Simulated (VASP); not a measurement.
# Fe (Im-3m) in VASP: notebook, part 2 of 2

VASP 6.6.1. The steps go on from the part before.

## 3. Relaxation of cell and atoms, PBEsol, collinear spin, ferromagnetic start

This run uses another cell than the first one, of 12.02 Å³/atom.

File INCAR:

```
ALGO     = Normal         # electronic algorithm
EDIFF    = 1E-7           # SCF threshold, eV
EDIFFG   = -0.01          # ionic threshold
ENCUT    = 600            # plane-wave cutoff, eV
GGA      = PS             # functional
GGA_COMPAT= F            
IBRION   = 2              # ionic algorithm
ISIF     = 3              # what is computed and relaxed
ISMEAR   = 1              # smearing method
ISPIN    = 2              # spin polarisation
LASPH    = T              # aspherical terms in the spheres
LCHARG   = F              # write CHGCAR
LMAXMIX  = 4              # l up to which the mixer works
LORBIT   = 11             # projections on sites
LREAL    = F              # projectors in reciprocal space
LWAVE    = F              # write WAVECAR
MAGMOM   = 3.5            # initial moments
NELM     = 200            # most SCF steps
NELMIN   = 4            
NSW      = 60             # ionic steps
PREC     = Accurate       # precision mode
SIGMA    = 0.05           # smearing width, eV
```

File KPOINTS:

```
k-points
0
Gamma
  12 12 12
```

File POSCAR:

```
Fe
1.0
   -1.4430000000      1.4430000000      1.4430000000
    1.4430000000     -1.4430000000      1.4430000000
    1.4430000000      1.4430000000     -1.4430000000
Fe
1
Direct
    0.0000000000      0.0000000000      0.0000000000
```

Potentials or basis: VASP PAW PBE potentials, release 64 (Fe).

Started as:

```
cat potpaw_PBE.64/Fe/POTCAR > POTCAR
mpirun -np 1 vasp_std > vasp.out
```

OUTCAR:

```text
EDIFF = 1E-7
   EDIFFG = -0.01
   ENCUT = 600
   GGA = PS
   IBRION = 2
   ISIF = 3
   ISMEAR = 1
   ISPIN = 2
   LASPH = T
   LORBIT = 11
   LREAL = F
   NELM = 200
   NELMIN = 4
   NSW = 60
   PREC = Accurate

 ion  position               nearest neighbor table
   1  0.000  0.000  0.000-

  LATTYP: Found a body centered cubic cell.
 ALAT       =     2.8860000000

  Lattice vectors:

 A1 = (  -1.4430000000,   1.4430000000,   1.4430000000)
 A2 = (   1.4430000000,  -1.4430000000,   1.4430000000)
 A3 = (   1.4430000000,   1.4430000000,  -1.4430000000)

Analysis of symmetry for initial positions (statically):
=====================================================================
 Subroutine PRICEL returns:
 Original cell was already a primitive cell.

 Routine SETGRP: Setting up the symmetry group for a
 body centered cubic supercell.

 Subroutine GETGRP returns: Found 48 space group operations
 (whereof 48 operations were pure point group operations)
 out of a pool of 48 trial point group operations.

The static configuration has the point symmetry O_h .

Analysis of symmetry for dynamics (positions and initial velocities):
=====================================================================
 Subroutine PRICEL returns:
 Original cell was already a primitive cell.

 Routine SETGRP: Setting up the symmetry group for a
 body centered cubic supercell.

 Subroutine GETGRP returns: Found 48 space group operations
 (whereof 48 operations were pure point group operations)
 out of a pool of 48 trial point group operations.

The dynamic configuration has the point symmetry O_h .

Analysis of structural, dynamic, and magnetic symmetry:
=====================================================================
 Subroutine PRICEL returns:
 Original cell was already a primitive cell.

 Routine SETGRP: Setting up the symmetry group for a
 body centered cubic supercell.

 Subroutine GETGRP returns: Found 48 space group operations
 (whereof 48 operations were pure point group operations)
 out of a pool of 48 trial point group operations.

The overall configuration has the point symmetry O_h .

 Subroutine INISYM returns: Found 48 space group operations
 (whereof 48 operations are pure point group operations),
 and found     1 'primitive' translations

----------------------------------------------------------------------------------------

                                     Primitive cell

  volume of cell :      12.0187

  direct lattice vectors                    reciprocal lattice vectors
    -1.443000000  1.443000000  1.443000000     0.000000000  0.346500347  0.346500347
     1.443000000 -1.443000000  1.443000000     0.346500347  0.000000000  0.346500347
     1.443000000  1.443000000 -1.443000000     0.346500347  0.346500347  0.000000000

  length of vectors
     2.499349315  2.499349315  2.499349315     0.490025489  0.490025489  0.490025489

  position of ions in fractional coordinates (direct lattice)
     0.000000000  0.000000000  0.000000000

  ion indices of the primitive-cell ions
   primitive index   ion index
                 1           1

----------------------------------------------------------------------------------------

 KPOINTS: k-points

Automatic generation of k-mesh.
 Grid dimensions read from file:
[... 57 lines left out ...]
   ISTART =      0    job   : 0-new  1-cont  2-samecut
   ICHARG =      2    charge: 1-file 2-atom 10-const
   ISPIN  =      2    spin polarized calculation?
   LNONCOLLINEAR =      F non collinear calculations
   LSORBIT =      F    spin-orbit coupling
   LASPH  =      T    aspherical Exc in radial PAW
   ENCUT  =  600.0 eV  44.10 Ry    6.64 a.u.   4.99  4.99  4.99*2*pi/ulx,y,z
   NELM   =    200;   NELMIN=  4; NELMDL= -5     # of ELM steps
   EDIFF  = 0.1E-06   stopping-criterion for ELM
   LREAL  =      F    real-space projection
   EDIFFG = -.1E-01   stopping-criterion for IOM
   NSW    =     60    number of steps for IOM
   IBRION =      2    ionic relax: 0-MD 1-quasi-New 2-CG
   NFREE  =      1    steps in history (QN), initial steepest desc. (CG)
   ISIF   =      3    stress and relaxation
   ISYM   =      2    0-nonsym 1-usesym 2-fastsym
   POTIM  = 0.5000    time-step for ionic-motion
   TEBEG  =    0.0;   TEEND  =   0.0 temperature during run
   PSTRESS=    0.0 pullay stress
   NELECT =       8.0000    total number of electrons
   NUPDOWN=      -1.0000    fix difference up-down
   EMIN   =  10.00;   EMAX   =-10.00  energy-range for DOS
   EFERMI =   0.00;   METHOD = LEGACY
   ISMEAR =     1;   SIGMA  =   0.05  broadening in eV -4-tet -1-fermi 0-gaus
   EFERMI_NEDOS =   21; number of points for ismear=-14 and -15
   IALGO  =     38    algorithm
   IMIX   =      4    mixing-type and parameters
     AMIX     =   0.40;   BMIX     =  1.00
     AMIX_MAG =   1.60;   BMIX_MAG =  1.00
  volume/ion in A,a.u.               =      12.02        81.11
  Fermi-wavevector in a.u.,A,eV,Ry     =   1.429394  2.701162 27.798962  2.043166
  Thomas-Fermi vector in A             =   2.549352
   LORBIT       =     11    0 simple, 1 ext, 2 COOP (PROOUT), +10 PAW based schemes
   GGA     = PS    functional components
   LHFCALC =     F    Hartree Fock is set to
   AEXX    =    0.0000 exact exchange contribution
   IVDW    =     0    specifies the selected vdW correction
   LEPSILON=     F    determine dielectric tensor
   LRPA    =     F    only Hartree local field effects (RPA)
 conjugate gradient relaxation of ions
 spin polarized calculation
 Methfessel and Paxton  Order N= 1 SIGMA  =   0.05
  energy-cutoff  :      600.00
  volume of cell :       12.02
 maximum number of plane-waves:       420
   NGX =  9   NGY =  9   NGZ =  9

--------------------------------------- Ionic step        1  -------------------------------------------

 number of electron       7.9999995 magnetization       2.3415784

 Free energy of the ion-electron system (eV)
  ---------------------------------------------------
  ext. energy  EPLUGINS =         0.00000000
  ---------------------------------------------------
  free energy    TOTEN  =        -8.84792338 eV

  energy without entropy =       -8.84803966  energy(sigma->0) =       -8.84796214

------------------------ aborting loop because EDIFF is reached ----------------------------------------

  FORCE on cell =-STRESS in cart. coord.  units (eV):
  Direction    XX          YY          ZZ          XY          YZ          ZX
  --------------------------------------------------------------------------------------
  -------------------------------------------------------------------------------------
  Total       -1.2674078     -1.2674078     -1.2674078      0.0000000      0.0000000     -0.0000000
  in kB     -168.9538009   -168.9538009   -168.9538009      0.0000000      0.0000000     -0.0000000
  external PRESSURE =    -168.9538009 kB  Pullay stress =       0.0000000 kB
[... 92 lines left out ...]
--------------------------------------- Ionic step        4  -------------------------------------------

 number of electron       7.9999999 magnetization       2.0719924

 Free energy of the ion-electron system (eV)
  ---------------------------------------------------
  ext. energy  EPLUGINS =         0.00000000
  ---------------------------------------------------
  free energy    TOTEN  =        -8.92126128 eV

  energy without entropy =       -8.92135059  energy(sigma->0) =       -8.92129105

 E-fermi :   6.1766     XC(G=0): -13.5770

 val. band max:        6.1720856375   @ k =   0.4167   0.0000   0.0000
 cond. band min:       6.1801591933   @ k =  -0.3333   0.4167   0.2500
 fundamental gap:      0.0080735558
 Fermi energy:         6.1765929275

 spin component 1

 k-point     1 :       0.0000    0.0000    0.0000
  band No.  band energies     occupation
      1      -2.6119      1.00000
      2       3.7981      1.00000
      3       3.7981      1.00000
      4       3.7981      1.00000
      5       5.1536      1.00000
      6       5.1536      1.00000
      7      31.6531      0.00000
      8      31.6531      0.00000
      9      31.6531      0.00000
     10      37.0923      0.00000
[... 287 lines left out ...]
 k-point    24 :       0.4167    0.0833    0.0833
  band No.  band energies     occupation
      1       1.3727      1.00000
      2       2.5655      1.00000
      3       4.8022      1.00000
      4       5.2714      1.00000
      5       5.3759      1.00000
      6       9.0794      0.00000
      7      14.0886      0.00000
      8      22.4346      0.00000
      9      24.0376      0.00000
     10      33.5688      0.00000

 [... further k-points ...]

 spin component 2

 k-point     1 :       0.0000    0.0000    0.0000
  band No.  band energies     occupation
      1      -2.3580      1.00000
      2       5.5968      1.00000
      3       5.5969      1.00000
      4       5.5969      1.00000
      5       7.7137      0.00000
      6       7.7138      0.00000
      7      31.5690      0.00000
      8      31.5690      0.00000
      9      31.5690      0.00000
     10      37.4098      0.00000
[... 327 lines left out ...]
  FREE ENERGIE OF THE ION-ELECTRON SYSTEM (eV)
  ---------------------------------------------------
  free  energy   TOTEN  =        -8.9212612783 eV

  energy  without entropy=       -8.9213505902  energy(sigma->0) =       -8.92129105

 reached required accuracy - stopping structural energy minimisation

 total charge

# of ion       s       p       d       tot
------------------------------------------
    1        0.513   0.597   6.275   7.384

 magnetization (x)

# of ion       s       p       d       tot
------------------------------------------
    1       -0.012  -0.054   2.121   2.055
```

Run time: 46 s. Hardware: 1 thread of AMD EPYC 7R13 (Zen 3), shared host; peak memory 0.12 GiB.

What came out:

| Quantity | Value |
| --- | --- |
| Free energy | -8.9213 eV |
| Relaxed volume | 10.79 Å³/atom |
| Relaxed cell | a = 2.411 Å, b = 2.411 Å, c = 2.411 Å, α = 109.47°, β = 109.47°, γ = 109.47° |
| Space group after relaxing (to 0.1 Å) | Im-3m (No. 229) |
| Energy gained by relaxing | 73.3 meV/atom |
| Ionic steps | 4 |
| Pressure after relaxing | 0.0 GPa |
| Net moment | 2.07 μB per cell |
| Site moments | Fe +2.06 μB |
| Valence electrons inside the program's atomic spheres | Fe 7.38 |

The path:
| step | energy change (eV) | largest force (eV/Å) | pressure (GPa) | volume (Å³) |
| --- | --- | --- | --- | --- |
| 1 | 0.0000 | 0.0000 | -16.90 | 12.02 |
| 2 | -0.0179 | 0.0000 | 22.22 | 9.95 |
| 3 | -0.0733 | 0.0000 | -0.62 | 10.82 |
| 4 | -0.0733 | 0.0000 | -0.04 | 10.79 |

Final structure:
```
Fe
1.0
    -1.39206    1.39206    1.39206
     1.39206   -1.39206    1.39206
     1.39206    1.39206   -1.39206
Fe
1
Direct
  0.00000 0.00000 0.00000
```

Levels at points of the mesh, in eV from the Fermi level:
Spin up:
```tsv
k point	band 3	band 4	band 5	band 6	band 7	band 8
(0.00, 0.00, 0.00)	-2.38	-2.38	-1.02	-1.02	25.48	25.48
(0.50, 0.00, 0.00)	-0.96	-0.81	0.46	0.55	7.83	18.76
(0.50, 0.50, 0.50)	0.25	0.25	0.25	10.25	10.25	10.25
```
Spin down:
| k point | band 1 | band 2 | band 3 | band 4 | band 5 | band 6 | band 7 | band 8 |
| --- | --- | --- | --- | --- | --- | --- | --- | --- |
| (0.00, 0.00, 0.00) | -8.53 | -0.58 | -0.58 | -0.58 | 1.54 | 1.54 | 25.39 | 25.39 |
| (0.50, 0.00, 0.00) | -3.97 | -1.95 | 0.68 | 1.41 | 1.81 | 2.64 | 9.17 | 18.91 |
| (0.50, 0.50, 0.50) | -3.43 | -3.43 | 2.31 | 2.31 | 2.31 | 10.60 | 10.60 | 10.60 |

Caveat: the PAW data sets were made with another functional, which shifts forces and pressure a little.
